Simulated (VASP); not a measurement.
# CClH3 in VASP: a series of runs

CClH3 is run at these levels: PBE+D4, PBEsol; tasks: single point.

Everything below comes from runs of VASP 6.6.1. Logs are shortened: lines on timing, memory, paths and dates and some standing lists are left out, and cuts for length are marked.

## (1) The cell of the first run

The cell holds a molecule in a box, 5 atoms: a = 12.767 Å, b = 13.267 Å, c = 13.767 Å, α = 90.00°, β = 90.00°, γ = 90.00°.

## (2) Single point, PBE+D4

File INCAR:

```
SYSTEM = H3CCl
PREC = Accurate
ENCUT = 520
EDIFF = 1E-6
ISMEAR = 0
SIGMA = 0.005
LREAL = .False.
LASPH = .True.
NELM = 120
ALGO = Normal
ISIF = 2
LWAVE = .False.
LCHARG = .True.
GGA = PE
IVDW = 13
LELF = .True.
LVHAR = .True.
NBANDS = 15
GGA_COMPAT = .False.
NELMDL = -8
```

File KPOINTS:

```
Automatic mesh
0
Gamma
  1 1 1
  0 0 0
```

File POSCAR:

```
H3CCl
1.0
   12.7670747303      0.0000000000      0.0000000000
    0.0000000000     13.2670747303      0.0000000000
    0.0000000000      0.0000000000     13.7670747303
C Cl H
1 1 3
Direct
    0.4997062000      0.5144820300      0.4958349800
    0.5376077000      0.3998786100      0.5547683200
    0.5573829700      0.5725611400      0.5133681500
    0.4222247800      0.5361908900      0.5224470100
    0.4974747500      0.5011174100      0.4174960600
```

Potentials or basis: VASP PAW PBE potentials, release 64 (C, Cl, H).

On the command line:

```
> cat potpaw_PBE.64/C/POTCAR potpaw_PBE.64/Cl/POTCAR potpaw_PBE.64/H/POTCAR > POTCAR
> mpirun -np 1 vasp_gam > vasp.out
```

OUTCAR:

```text
SYSTEM = H3CCl
   PREC = Accurate
   ENCUT = 520
   EDIFF = 1E-6
   ISMEAR = 0
   LREAL = .False.
   LASPH = .True.
   NELM = 120
   ISIF = 2
   GGA = PE
   IVDW = 13
   NELMDL = -8

 ion  position               nearest neighbor table
   1  0.500  0.514  0.496-   3 1.09   5 1.09   4 1.09   2 1.79
   2  0.538  0.400  0.555-   1 1.79
   3  0.557  0.573  0.513-   1 1.09
   4  0.422  0.536  0.522-   1 1.09
   5  0.497  0.501  0.417-   1 1.09

  LATTYP: Found a simple orthorhombic cell.
 ALAT       =    12.7670747303
 B/A-ratio  =     1.0391632391
 C/A-ratio  =     1.0783264782

  Lattice vectors:

 A1 = (  12.7670747303,   0.0000000000,   0.0000000000)
 A2 = (   0.0000000000,  13.2670747303,   0.0000000000)
 A3 = (   0.0000000000,   0.0000000000,  13.7670747303)

Analysis of symmetry for initial positions (statically):
=====================================================================
 Subroutine PRICEL returns:
 Original cell was already a primitive cell.

 Routine SETGRP: Setting up the symmetry group for a
 simple orthorhombic supercell.

 Subroutine GETGRP returns: Found  1 space group operations
 (whereof  1 operations were pure point group operations)
 out of a pool of  8 trial point group operations.

The static configuration has the point symmetry C_1 .

Analysis of symmetry for dynamics (positions and initial velocities):
=====================================================================
 Subroutine PRICEL returns:
 Original cell was already a primitive cell.

 Routine SETGRP: Setting up the symmetry group for a
 simple orthorhombic supercell.

 Subroutine GETGRP returns: Found  1 space group operations
 (whereof  1 operations were pure point group operations)
 out of a pool of  8 trial point group operations.

The dynamic configuration has the point symmetry C_1 .

 Subroutine INISYM returns: Found  1 space group operations
 (whereof  1 operations are pure point group operations),
 and found     1 'primitive' translations

----------------------------------------------------------------------------------------

                                     Primitive cell

  volume of cell :    2331.8910

  direct lattice vectors                    reciprocal lattice vectors
    12.767074730  0.000000000  0.000000000     0.078326478  0.000000000  0.000000000
     0.000000000 13.267074730  0.000000000     0.000000000  0.075374566  0.000000000
     0.000000000  0.000000000 13.767074730     0.000000000  0.000000000  0.072637072

  length of vectors
    12.767074730 13.267074730 13.767074730     0.078326478  0.075374566  0.072637072

  position of ions in fractional coordinates (direct lattice)
     0.499706200  0.514482030  0.495834980
     0.537607700  0.399878610  0.554768320
     0.557382970  0.572561140  0.513368150
     0.422224780  0.536190890  0.522447010
     0.497474750  0.501117410  0.417496060

  ion indices of the primitive-cell ions
   primitive index   ion index
                 1           1
                 2           2
                 3           3
                 4           4
                 5           5

----------------------------------------------------------------------------------------

 KPOINTS: Automatic mesh

Automatic generation of k-mesh.
 Grid dimensions read from file:
 generate k-points for:    1    1    1

 Generating k-lattice:

  Cartesian coordinates                     Fractional coordinates (reciprocal lattice)
     0.078326478  0.000000000  0.000000000     1.000000000  0.000000000  0.000000000
     0.000000000  0.075374566  0.000000000     0.000000000  1.000000000  0.000000000
     0.000000000  0.000000000  0.072637072     0.000000000  0.000000000  1.000000000

  Length of vectors
     0.078326478  0.075374566  0.072637072

  Shift w.r.t. Gamma in fractional coordinates (k-lattice)
     0.000000000  0.000000000  0.000000000

 Subroutine IBZKPT returns following result:
 ===========================================

 Found      1 irreducible k-points:

 Following reciprocal coordinates:
            Coordinates               Weight
  0.000000  0.000000  0.000000      1.000000
   k-points           NKPTS =      1   k-points in BZ     NKDIM =      1   number of bands    NBANDS=     15
   number of dos      NEDOS =    301   number of ions     NIONS =      5
   total plane-waves  NPLWV = ******
   dimension x,y,z NGX =    96 NGY =  100 NGZ =  108
   dimension x,y,z NGXF=   192 NGYF=  200 NGZF=  216
   ions per type =               1   1   3
   NGX,Y,Z   is equivalent  to a cutoff of  12.50, 12.53, 13.04 a.u.
   NGXF,Y,Z  is equivalent  to a cutoff of  25.00, 25.06, 26.08 a.u.
 SYSTEM =  H3CCl
   PREC   = accura    normal or accurate (medium, high low for compatibility)
   ISTART =      0    job   : 0-new  1-cont  2-samecut
   ICHARG =      2    charge: 1-file 2-atom 10-const
   ISPIN  =      1    spin polarized calculation?
   LNONCOLLINEAR =      F non collinear calculations
   LSORBIT =      F    spin-orbit coupling
   LASPH  =      T    aspherical Exc in radial PAW
   ENCUT  =  520.0 eV  38.22 Ry    6.18 a.u.  23.74 24.67 25.60*2*pi/ulx,y,z
   NELM   =    120;   NELMIN=  2; NELMDL= -8     # of ELM steps
   EDIFF  = 0.1E-05   stopping-criterion for ELM
   LREAL  =      F    real-space projection
   EDIFFG = 0.1E-04   stopping-criterion for IOM
   NSW    =      0    number of steps for IOM
   IBRION =     -1    ionic relax: 0-MD 1-quasi-New 2-CG
   NFREE  =      0    steps in history (QN), initial steepest desc. (CG)
   ISIF   =      2    stress and relaxation
   ISYM   =      2    0-nonsym 1-usesym 2-fastsym
   POTIM  = 0.5000    time-step for ionic-motion
   TEBEG  =    0.0;   TEEND  =   0.0 temperature during run
   PSTRESS=    0.0 pullay stress
   NELECT =      14.0000    total number of electrons
   NUPDOWN=      -1.0000    fix difference up-down
   EMIN   =  10.00;   EMAX   =-10.00  energy-range for DOS
   EFERMI =   0.00;   METHOD = LEGACY
   ISMEAR =     0;   SIGMA  =   0.01  broadening in eV -4-tet -1-fermi 0-gaus
   EFERMI_NEDOS =   21; number of points for ismear=-14 and -15
   IALGO  =     38    algorithm
   IMIX   =      4    mixing-type and parameters
     AMIX     =   0.40;   BMIX     =  1.00
     AMIX_MAG =   1.60;   BMIX_MAG =  1.00
  volume/ion in A,a.u.               =     466.38      3147.28
  Fermi-wavevector in a.u.,A,eV,Ry     =   0.297542  0.562273  1.204540  0.088531
  Thomas-Fermi vector in A             =   1.163129
   LORBIT       =      0    0 simple, 1 ext, 2 COOP (PROOUT), +10 PAW based schemes
   GGA     = PE    functional components
   LHFCALC =     F    Hartree Fock is set to
   AEXX    =    0.0000 exact exchange contribution
   IVDW    =    13    specifies the selected vdW correction
   LEPSILON=     F    determine dielectric tensor
   LRPA    =     F    only Hartree local field effects (RPA)
 non-spin polarized calculation
 Gauss-broadening in eV      SIGMA  =   0.01
  energy-cutoff  :      520.00
  volume of cell :     2331.89
 maximum number of plane-waves:     31421
 NGX is ok and might be reduce to    96

 number of electron      14.0000000 magnetization

 Free energy of the ion-electron system (eV)
  ---------------------------------------------------
  ext. energy  EPLUGINS =         0.00000000
  ---------------------------------------------------
  free energy    TOTEN  =       -22.42687572 eV

  energy without entropy =      -22.42687572  energy(sigma->0) =      -22.42687572

 E-fermi :  -6.8966     XC(G=0):  -0.4446

 val. band max:       -6.9526052849   @ k =   0.0000   0.0000   0.0000
 cond. band min:      -0.7278840205   @ k =   0.0000   0.0000   0.0000
 fundamental gap:      6.2247212644
 Fermi energy:        -6.8965798532

 k-point     1 :       0.0000    0.0000    0.0000
  band No.  band energies     occupation
      1     -21.1444      2.00000
      2     -16.6246      2.00000
      3     -10.8371      2.00000
      4     -10.8346      2.00000
      5     -10.1406      2.00000
      6      -6.9531      2.00000
      7      -6.9526      2.00000
      8      -0.7279      0.00000
      9      -0.3257      0.00000
     10       0.4364      0.00000
     11       0.5034      0.00000
     12       0.5630      0.00000
     13       0.7632      0.00000
     14       0.8154      0.00000
     15       0.8571      0.00000

------------------------ aborting loop because EDIFF is reached ----------------------------------------

  DFT-D4 for vdW energy calculation

  Edisp (eV):   -0.05039

  FORCE on cell =-STRESS in cart. coord.  units (eV):
  Direction    XX          YY          ZZ          XY          YZ          ZX
  --------------------------------------------------------------------------------------
  -------------------------------------------------------------------------------------
  Total      -0.04072    -0.15539    -0.06905     0.04882     0.06874    -0.01602
  in kB      -0.02798    -0.10676    -0.04745     0.03354     0.04723    -0.01101
  external pressure =       -0.06 kB  Pullay stress =        0.00 kB

 VOLUME and BASIS-vectors are now :
 -----------------------------------------------------------------------------
  energy-cutoff  :      520.00
  volume of cell :     2331.89
      direct lattice vectors                 reciprocal lattice vectors
    12.767074730  0.000000000  0.000000000     0.078326478  0.000000000  0.000000000
     0.000000000 13.267074730  0.000000000     0.000000000  0.075374566  0.000000000
     0.000000000  0.000000000 13.767074730     0.000000000  0.000000000  0.072637072

 POSITION                                       TOTAL-FORCE (eV/Angst)
 -----------------------------------------------------------------------------------
      6.37979      6.82567      6.82620         0.015207     -0.110643      0.049739
      6.86368      5.30522      7.63754        -0.022642      0.073889     -0.038827
      7.11615      7.59621      7.06758         0.023622      0.028904      0.007051
      5.39058      7.11368      7.19257        -0.014386      0.007575      0.003326
      6.35130      6.64836      5.74770        -0.001801      0.000275     -0.021290
 -----------------------------------------------------------------------------------
    total drift:                                0.000283      0.000143      0.000243

  FREE ENERGIE OF THE ION-ELECTRON SYSTEM (eV)
  ---------------------------------------------------
  free  energy   TOTEN  =       -22.4772696681 eV

  energy  without entropy=      -22.4772696681  energy(sigma->0) =      -22.47726967
```

Run time: 4.7 min. Hardware: 1 thread of Intel Xeon 8481C, shared host; peak memory 1.7 GiB.

What came out:

| Item | Value |
| --- | --- |
| Free energy | -22.4773 eV |
| Largest force | 0.122 eV/Å |
| Gap between the frontier levels | 6.22 eV |
| Dispersion energy per atom | -0.010 eV |

Forces on the atoms (eV/Å):
```
C    0.015 -0.111  0.050
Cl  -0.023  0.074 -0.039
H    0.024  0.029  0.007
H   -0.014  0.008  0.003
H   -0.002  0.000 -0.021
```

## (3) Single point, PBEsol

File INCAR:

```
SYSTEM = H3CCl
  PREC = Accurate
  ENCUT = 520
  EDIFF = 1E-6
  ISMEAR = 0
  SIGMA = 0.005
  LREAL = .False.
  LASPH = .True.
  NELM = 120
  ALGO = Normal
  ISIF = 2
  LWAVE = .False.
  LCHARG = .False.
  GGA = PS
  NBANDS = 15
  GGA_COMPAT = .False.
  NELMDL = -8
```

KPOINTS is that of step 2.

POSCAR is that of step 2.

Potentials or basis: VASP PAW PBE potentials, release 64 (C, Cl, H).

On the command line:

```
> cat potpaw_PBE.64/C/POTCAR potpaw_PBE.64/Cl/POTCAR potpaw_PBE.64/H/POTCAR > POTCAR
> mpirun -np 1 vasp_gam > vasp.out
```

Wall time 4.9 min (1 thread of Intel Xeon 8481C, shared host); peak memory 1.7 GiB.

It converged, with:

- Free energy: -22.5940 eV
- Largest force: 0.425 eV/Å
- Gap between the frontier levels: 6.25 eV

Forces in eV/Å, atoms in the order of the input:
```
C    0.097 -0.369  0.187
Cl  -0.085  0.270 -0.144
H    0.099  0.097  0.035
H   -0.109  0.028  0.044
H   -0.002 -0.026 -0.123
```

Levels at points of the mesh, in eV from the valence-band top:
```tsv
k point	band 4	band 5	band 6	band 7	band 8	band 9	band 10	band 11
(0.00, 0.00, 0.00)	-3.86	-3.21	0.00	0.00	6.25	6.63	7.37	7.45
```

Caveat: the PAW data sets were made with another functional, which shifts forces and pressure a little.
